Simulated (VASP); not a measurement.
# Au (Cmcm) in VASP: further runs

The runs below take Au through single point, with PBEsol.

Everything below comes from runs of VASP 6.6.1. Logs are shortened: lines on timing, memory, paths and dates and some standing lists are left out, and cuts for length are marked.

## (1) The cell of the first run

Symmetry: Cmcm, No. 63, orthorhombic system. Conventional cell: a = 2.823 Å, b = 5.112 Å, c = 4.893 Å, α = 90.00°, β = 90.00°, γ = 90.00°. Within 3.7 Å of Au (site symmetry m2m) lie 12 Au at 2.82 to 3.15 Å.

## (2) Single point, PBEsol (atom 1 (Au) moved by (+0.000, -0.300) A along x and y)

The input, INCAR:

```
SYSTEM = Au
  ALGO = Fast
  EDIFF = 1E-6
  ENCUT = 520
  GGA = PS
  ISIF = 2
  ISMEAR = 0
  LASPH = .True.
  LCHARG = .True.
  LELF = .True.
  LREAL = .False.
  LVHAR = .True.
  LWAVE = .False.
  NBANDS = 18
  NELM = 80
  PREC = Accurate
  SIGMA = 0.15
```

The input, KPOINTS:

```
k-points
0
Gamma
  20 20 10
  0 0 0
```

The input, POSCAR:

```
Au
1.0
    1.4113099650     -2.5559330250      0.0000000000
    1.4113099650      2.5559330250      0.0000000000
    0.0000000000      0.0000000000      4.8931696100
Au
2
Direct
    0.7240149538      0.2759850462      0.2500000000
    0.3346720300      0.6653279700      0.7500000000
```

Potentials or basis: VASP PAW PBE potentials, release 64 (Au).

On the command line:

```
$ cat potpaw_PBE.64/Au/POTCAR > POTCAR
$ mpirun -np 1 vasp_std > vasp.out
```

OUTCAR:

```text
SYSTEM = Au
   EDIFF = 1E-6
   ENCUT = 520
   GGA = PS
   ISIF = 2
   ISMEAR = 0
   LASPH = .True.
   LREAL = .False.
   NELM = 80
   PREC = Accurate

 ion  position               nearest neighbor table
   1  0.724  0.276  0.250-   2 2.88   2 2.88   2 2.88   2 2.88   2 3.15   2 3.15
   2  0.335  0.665  0.750-   1 2.88   1 2.88   1 2.88   1 2.88   1 3.15   1 3.15

  LATTYP: Found a base centered orthorhombic cell.
 ALAT       =     2.8226199300
 B/A-ratio  =     1.8110359088
 C/A-ratio  =     1.7335559627

  Lattice vectors:

 A1 = (   1.4113099650,  -2.5559330250,   0.0000000000)
 A2 = (   1.4113099650,   2.5559330250,   0.0000000000)
 A3 = (   0.0000000000,   0.0000000000,   4.8931696100)

Analysis of symmetry for initial positions (statically):
=====================================================================
 Subroutine PRICEL returns:
 Original cell was already a primitive cell.

 Routine SETGRP: Setting up the symmetry group for a
 base centered orthorhombic supercell.

 Subroutine GETGRP returns: Found  8 space group operations
 (whereof  2 operations were pure point group operations)
 out of a pool of  8 trial point group operations.

The static configuration has the point symmetry C_1h.
 The point group associated with its full space group is D_2h.

Analysis of symmetry for dynamics (positions and initial velocities):
=====================================================================
 Subroutine PRICEL returns:
 Original cell was already a primitive cell.

 Routine SETGRP: Setting up the symmetry group for a
 base centered orthorhombic supercell.

 Subroutine GETGRP returns: Found  8 space group operations
 (whereof  2 operations were pure point group operations)
 out of a pool of  8 trial point group operations.

The dynamic configuration has the point symmetry C_1h.
 The point group associated with its full space group is D_2h.

 Subroutine INISYM returns: Found  8 space group operations
 (whereof  2 operations are pure point group operations),
 and found     1 'primitive' translations

----------------------------------------------------------------------------------------

                                     Primitive cell

  volume of cell :      35.3014

  direct lattice vectors                    reciprocal lattice vectors
     1.411309965 -2.555933025  0.000000000     0.354280783 -0.195623279  0.000000000
     1.411309965  2.555933025  0.000000000     0.354280783  0.195623279  0.000000000
     0.000000000  0.000000000  4.893169610     0.000000000  0.000000000  0.204366511

  length of vectors
     2.919689957  2.919689957  4.893169610     0.404701545  0.404701545  0.204366511

  position of ions in fractional coordinates (direct lattice)
     0.724014954  0.275985046  0.250000000
     0.334672030  0.665327970  0.750000000

  ion indices of the primitive-cell ions
   primitive index   ion index
                 1           1
                 2           2

----------------------------------------------------------------------------------------

 KPOINTS: k-points

Automatic generation of k-mesh.
 Grid dimensions read from file:
 generate k-points for:   20   20   10

 Generating k-lattice:

  Cartesian coordinates                     Fractional coordinates (reciprocal lattice)
     0.017714039 -0.009781164  0.000000000     0.050000000  0.000000000  0.000000000
     0.017714039  0.009781164  0.000000000     0.000000000  0.050000000  0.000000000
     0.000000000  0.000000000  0.020436651     0.000000000  0.000000000  0.100000000

  Length of vectors
     0.020235077  0.020235077  0.020436651

  Shift w.r.t. Gamma in fractional coordinates (k-lattice)
     0.000000000  0.000000000  0.000000000

 Subroutine IBZKPT returns following result:
 ===========================================

 Found    666 irreducible k-points:

 Following reciprocal coordinates:
            Coordinates               Weight
  0.000000  0.000000  0.000000      1.000000
  0.050000 -0.000000  0.000000      4.000000
  0.100000 -0.000000  0.000000      4.000000
  0.150000  0.000000  0.000000      4.000000
  0.200000 -0.000000  0.000000      4.000000
  0.250000  0.000000  0.000000      4.000000
[... 16 lines left out ...]
 -0.400000  0.050000  0.000000      4.000000
 -0.350000  0.050000  0.000000      4.000000
 [... further k-points ...]
   k-points           NKPTS =    666   k-points in BZ     NKDIM =    666   number of bands    NBANDS=     18
   number of dos      NEDOS =    301   number of ions     NIONS =      2
   total plane-waves  NPLWV =  20736
   dimension x,y,z NGX =    24 NGY =   24 NGZ =   36
   dimension x,y,z NGXF=    48 NGYF=   48 NGZF=   72
   ions per type =               2
   NGX,Y,Z   is equivalent  to a cutoff of  13.67, 13.67, 12.23 a.u.
   NGXF,Y,Z  is equivalent  to a cutoff of  27.33, 27.33, 24.46 a.u.
 SYSTEM =  Au
   PREC   = accura    normal or accurate (medium, high low for compatibility)
   ISTART =      0    job   : 0-new  1-cont  2-samecut
   ICHARG =      2    charge: 1-file 2-atom 10-const
   ISPIN  =      1    spin polarized calculation?
   LNONCOLLINEAR =      F non collinear calculations
   LSORBIT =      F    spin-orbit coupling
   LASPH  =      T    aspherical Exc in radial PAW
   ENCUT  =  520.0 eV  38.22 Ry    6.18 a.u.   5.43  5.43  9.10*2*pi/ulx,y,z
   NELM   =     80;   NELMIN=  2; NELMDL= -5     # of ELM steps
   EDIFF  = 0.1E-05   stopping-criterion for ELM
   LREAL  =      F    real-space projection
   EDIFFG = 0.1E-04   stopping-criterion for IOM
   NSW    =      0    number of steps for IOM
   IBRION =     -1    ionic relax: 0-MD 1-quasi-New 2-CG
   NFREE  =      0    steps in history (QN), initial steepest desc. (CG)
   ISIF   =      2    stress and relaxation
   ISYM   =      2    0-nonsym 1-usesym 2-fastsym
   POTIM  = 0.5000    time-step for ionic-motion
   TEBEG  =    0.0;   TEEND  =   0.0 temperature during run
   PSTRESS=    0.0 pullay stress
   NELECT =      22.0000    total number of electrons
   NUPDOWN=      -1.0000    fix difference up-down
   EMIN   =  10.00;   EMAX   =-10.00  energy-range for DOS
   EFERMI =   0.00;   METHOD = LEGACY
   ISMEAR =     0;   SIGMA  =   0.15  broadening in eV -4-tet -1-fermi 0-gaus
   EFERMI_NEDOS =   21; number of points for ismear=-14 and -15
   IALGO  =     68    algorithm
   IMIX   =      4    mixing-type and parameters
     AMIX     =   0.40;   BMIX     =  1.00
     AMIX_MAG =   1.60;   BMIX_MAG =  1.00
  volume/ion in A,a.u.               =      17.65       119.11
  Fermi-wavevector in a.u.,A,eV,Ry     =   1.398358  2.642513 26.604898  1.955405
  Thomas-Fermi vector in A             =   2.521524
   LORBIT       =      0    0 simple, 1 ext, 2 COOP (PROOUT), +10 PAW based schemes
   GGA     = PS    functional components
   LHFCALC =     F    Hartree Fock is set to
   AEXX    =    0.0000 exact exchange contribution
   IVDW    =     0    specifies the selected vdW correction
   LEPSILON=     F    determine dielectric tensor
   LRPA    =     F    only Hartree local field effects (RPA)
 non-spin polarized calculation
 RMM-DIIS sequential band-by-band and
 Gauss-broadening in eV      SIGMA  =   0.15
  energy-cutoff  :      520.00
  volume of cell :       35.30
 maximum number of plane-waves:       968
 NGX is ok and might be reduce to    24

 number of electron      21.9999997 magnetization

 Free energy of the ion-electron system (eV)
  ---------------------------------------------------
  ext. energy  EPLUGINS =         0.00000000
  ---------------------------------------------------
  free energy    TOTEN  =        -7.79616479 eV

  energy without entropy =       -7.78966237  energy(sigma->0) =       -7.79291358

 E-fermi :   8.6690     XC(G=0): -12.6706

 val. band max:        8.6602015859   @ k =   0.1500   0.0500   0.2000
 cond. band min:       8.6727718183   @ k =  -0.2500   0.2500   0.2000
 fundamental gap:      0.0125702324
 Fermi energy:         8.6690442084

 k-point     1 :       0.0000    0.0000    0.0000
  band No.  band energies     occupation
      1      -0.8586      2.00000
      2       1.5463      2.00000
      3       3.7291      2.00000
      4       4.1530      2.00000
      5       4.3302      2.00000
      6       4.5147      2.00000
[... 10 lines left out ...]
     17      26.6698      0.00000
     18      27.8074      0.00000

 k-point     2 :       0.0500   -0.0000    0.0000
  band No.  band energies     occupation
      1      -0.7776      2.00000
      2       1.6183      2.00000
      3       3.7396      2.00000
      4       4.1849      2.00000
      5       4.3657      2.00000
      6       4.5127      2.00000
[... 10 lines left out ...]
     17      26.1245      0.00000
     18      27.4447      0.00000

 k-point     3 :       0.1000   -0.0000    0.0000
  band No.  band energies     occupation
      1      -0.5384      2.00000
      2       1.8262      2.00000
      3       3.7504      2.00000
      4       4.2274      2.00000
      5       4.4623      2.00000
      6       4.5736      2.00000
[... 10 lines left out ...]
     17      25.1178      0.00000
     18      26.9495      0.00000

 k-point     4 :       0.1500    0.0000    0.0000
  band No.  band energies     occupation
      1      -0.1532      2.00000
      2       2.1410      2.00000
      3       3.7162      2.00000
      4       4.1939      2.00000
      5       4.5362      2.00000
      6       4.6274      2.00000
[... 10 lines left out ...]
     17      25.2095      0.00000
     18      26.1498      0.00000

 k-point     5 :       0.2000   -0.0000    0.0000
  band No.  band energies     occupation
      1       0.3529      2.00000
      2       2.4861      2.00000
      3       3.6616      2.00000
      4       4.0979      2.00000
      5       4.1640      2.00000
      6       4.8168      2.00000
[... 10 lines left out ...]
     17      25.0029      0.00000
     18      25.8816      0.00000

 k-point     6 :       0.2500    0.0000    0.0000
  band No.  band energies     occupation
      1       0.9337      2.00000
      2       2.6876      2.00000
      3       3.7550      2.00000
      4       3.7697      2.00000
      5       3.9876      2.00000
      6       4.5785      2.00000
[... 10 lines left out ...]
     17      25.1139      0.00000
     18      25.3005      0.00000

 k-point     7 :       0.3000    0.0000    0.0000
  band No.  band energies     occupation
      1       1.5061      2.00000
      2       2.6501      2.00000
      3       3.4193      2.00000
      4       3.9140      2.00000
      5       4.1022      2.00000
      6       4.3806      2.00000
[... 10 lines left out ...]
     17      22.9073      0.00000
     18      25.4043      0.00000

 k-point     8 :       0.3500   -0.0000    0.0000
  band No.  band energies     occupation
      1       1.9480      2.00000
      2       2.5183      2.00000
      3       3.1371      2.00000
      4       4.0075      2.00000
      5       4.2176      2.00000
      6       4.4693      2.00000
[... 10 lines left out ...]
     17      21.8288      0.00000
     18      24.7494      0.00000
[... 229 lines left out ...]
     17      20.3915      0.00000
     18      23.9599      0.00000

 k-point    20 :       0.4500    0.0500    0.0000
  band No.  band energies     occupation
      1       2.2677      2.00000
      2       2.3951      2.00000
      3       2.7828      2.00000
      4       3.9857      2.00000
      5       4.5889      2.00000
      6       4.6902      2.00000
[... 10 lines left out ...]
     17      19.6797      0.00000
     18      23.7355      0.00000

 k-point    21 :       0.5000    0.0500    0.0000
  band No.  band energies     occupation
      1       2.2623      2.00000
      2       2.4012      2.00000
      3       2.7851      2.00000
      4       4.0204      2.00000
      5       4.5524      2.00000
      6       4.5907      2.00000
[... 10 lines left out ...]
     17      19.7037      0.00000
     18      23.7268      0.00000

 k-point    22 :      -0.4500    0.0500    0.0000
  band No.  band energies     occupation
      1       2.2605      2.00000
      2       2.4189      2.00000
      3       2.8679      2.00000
      4       4.1017      2.00000
      5       4.3228      2.00000
      6       4.5639      2.00000
[... 10 lines left out ...]
     17      20.4414      0.00000
     18      23.9191      0.00000

 k-point    23 :      -0.4000    0.0500    0.0000
  band No.  band energies     occupation
      1       2.1309      2.00000
      2       2.5039      2.00000
      3       3.0286      2.00000
      4       4.0408      2.00000
      5       4.2246      2.00000
      6       4.5592      2.00000
[... 10 lines left out ...]
     17      21.4120      0.00000
     18      24.3079      0.00000

 k-point    24 :      -0.3500    0.0500    0.0000
  band No.  band energies     occupation
      1       1.7813      2.00000
      2       2.6362      2.00000
      3       3.2637      2.00000
      4       3.8720      2.00000
      5       4.1999      2.00000
      6       4.3807      2.00000
[... 10 lines left out ...]
     17      22.4324      0.00000
     18      24.8693      0.00000

 [... further k-points ...]

------------------------ aborting loop because EDIFF is reached ----------------------------------------

  FORCE on cell =-STRESS in cart. coord.  units (eV):
  Direction    XX          YY          ZZ          XY          YZ          ZX
  --------------------------------------------------------------------------------------
  -------------------------------------------------------------------------------------
  Total       -0.7656885     -1.4131662     -0.9324601      0.0000000      0.0000000      0.0000000
  in kB      -34.7512623    -64.1374497    -42.3202969      0.0000000      0.0000000      0.0000000
  external PRESSURE =     -47.0696696 kB  Pullay stress =       0.0000000 kB

 VOLUME and BASIS-vectors are now :
 -----------------------------------------------------------------------------
  energy-cutoff  :      520.00
  volume of cell :       35.30
      direct lattice vectors                 reciprocal lattice vectors
     1.411309965 -2.555933025  0.000000000     0.354280783 -0.195623279  0.000000000
     1.411309965  2.555933025  0.000000000     0.354280783  0.195623279  0.000000000
     0.000000000  0.000000000  4.893169610     0.000000000  0.000000000  0.204366511

 POSITION                                       TOTAL-FORCE (eV/Angst)
 -----------------------------------------------------------------------------------
      1.41131     -1.14513      1.22329         0.000000      0.038361      0.000000
      1.41131      0.84513      3.66988         0.000000     -0.038361      0.000000
 -----------------------------------------------------------------------------------
    total drift:                               -0.000000     -0.000002     -0.000000

  FREE ENERGIE OF THE ION-ELECTRON SYSTEM (eV)
  ---------------------------------------------------
  free  energy   TOTEN  =        -7.7961647884 eV

  energy  without entropy=       -7.7896623736  energy(sigma->0) =       -7.79291358
```

It took 3 min on 1 thread of Intel Xeon Platinum 8488C (Sapphire Rapids), shared host; peak memory 0.44 GiB.

Results:

```yaml
Free_energy: -7.7962 eV
Pressure: -4.7 GPa
Largest_force: 0.038 eV/Å
Band_gap_on_the_k_mesh: zero (bands 11 and 12 overlap by 6.21 eV)
```

Forces in eV/Å, atoms in the order of the input:
```
Au   0.000  0.038  0.000
Au   0.000 -0.038  0.000
```

Stress tensor (GPa, compression positive):
```
-3.48  0.00  0.00
 0.00 -6.41  0.00
 0.00  0.00 -4.23
```

Levels at points of the mesh, in eV from the Fermi level:
| k point | band 7 | band 8 | band 9 | band 10 | band 11 | band 12 | band 13 | band 14 | band 15 | band 16 |
| --- | --- | --- | --- | --- | --- | --- | --- | --- | --- | --- |
| (0.00, 0.00, 0.00) | -3.72 | -3.68 | -2.91 | -2.67 | -1.71 | -1.07 | 2.49 | 14.75 | 15.53 | 15.82 |
| (0.50, 0.00, 0.00) | -3.85 | -2.19 | -1.80 | -1.57 | 0.77 | 1.53 | 6.02 | 6.91 | 8.01 | 10.31 |
| (0.50, 0.50, 0.00) | -2.85 | -1.78 | -1.74 | -1.73 | -0.29 | 1.58 | 4.82 | 5.50 | 7.41 | 11.17 |
| (0.00, 0.00, 0.50) | -4.06 | -4.06 | -2.63 | -2.63 | -2.54 | -2.54 | 10.17 | 10.17 | 14.94 | 14.94 |
| (0.50, 0.00, 0.50) | -1.95 | -1.95 | -1.67 | -1.67 | 0.39 | 0.39 | 4.20 | 4.20 | 12.42 | 12.42 |
| (0.50, 0.50, 0.50) | -3.01 | -3.01 | -1.73 | -1.73 | 0.89 | 0.89 | 3.04 | 3.04 | 13.65 | 13.65 |

Caveat: the cell differs from its parent crystal (atom 1 (Au) moved by (+0.000, -0.300) A along x and y); the cell stands under tension; the PAW data sets were made with another functional, which shifts forces and pressure a little; spin-orbit coupling is left out, which moves the levels of the heavy elements.

## (3) Single point, PBEsol (atom 1 (Au) moved by (+0.000, +0.300) A along x and y)

The input, INCAR:

```
ALGO = Fast
EDIFF = 1E-6
ENCUT = 520
GGA = PS
ISIF = 2
ISMEAR = 0
LASPH = True
LCHARG = True
LELF = True
LREAL = False
LVHAR = True
LWAVE = False
NBANDS = 18
NELM = 60
PREC = Accurate
SIGMA = 0.15
```

The input, KPOINTS:

```
k-points
0
Gamma
  20 20 10
```

POSCAR, as its differences from that of step 2:

```diff
@@ -8,3 +8,3 @@
 Direct
-    0.7240149538      0.2759850462      0.2500000000
+    0.6066409862      0.3933590138      0.2500000000
     0.3346720300      0.6653279700      0.7500000000
```

Potentials or basis: VASP PAW PBE potentials, release 64 (Au).

On the command line:

```
$ cat potpaw_PBE.64/Au/POTCAR > POTCAR
$ mpirun -np 1 vasp_std > vasp.out
```

Run time: 3.6 min. Hardware: 1 thread of Intel Xeon Platinum 8488C (Sapphire Rapids), shared host; peak memory 0.43 GiB.

Results (log left out):

```
Free energy            : -7.7823 eV
Pressure               : -4.8 GPa
Largest force          : 0.209 eV/Å
Band gap on the k mesh : zero (bands 11 and 12 overlap by 6.26 eV)
```

Forces on the atoms (eV/Å):
```
Au   0.000 -0.209  0.000
Au   0.000  0.209  0.000
```

Stress tensor (GPa, compression positive):
```
-4.66  0.00  0.00
 0.00 -5.53  0.00
 0.00  0.00 -4.34
```

Levels at points of the mesh, in eV from the Fermi level:
```csv
k point,band 7,band 8,band 9,band 10,band 11,band 12,band 13,band 14,band 15,band 16
"(0.00, 0.00, 0.00)",-3.92,-3.76,-2.81,-2.51,-1.84,-1.06,2.48,14.16,15.52,16.48
"(0.50, 0.00, 0.00)",-3.07,-2.12,-1.68,-1.67,0.24,1.95,5.41,6.53,7.61,10.37
"(0.50, 0.50, 0.00)",-3.94,-1.91,-1.90,-1.59,0.72,0.86,6.03,6.06,8.48,9.58
"(0.00, 0.00, 0.50)",-4.16,-4.16,-2.72,-2.72,-2.38,-2.38,10.17,10.17,15.11,15.11
"(0.50, 0.00, 0.50)",-2.45,-2.45,-1.65,-1.65,0.97,0.97,3.81,3.81,12.42,12.42
"(0.50, 0.50, 0.50)",-1.77,-1.77,-1.75,-1.75,-0.16,-0.16,3.71,3.71,12.07,12.07
```

Caveat: the cell differs from its parent crystal (atom 1 (Au) moved by (+0.000, +0.300) A along x and y); the cell stands under tension; the PAW data sets were made with another functional, which shifts forces and pressure a little; spin-orbit coupling is left out, which moves the levels of the heavy elements.

(Continued in part 2 of 2.)

The gap in the log of VASP goes by the Fermi energy; the results here count the filled bands.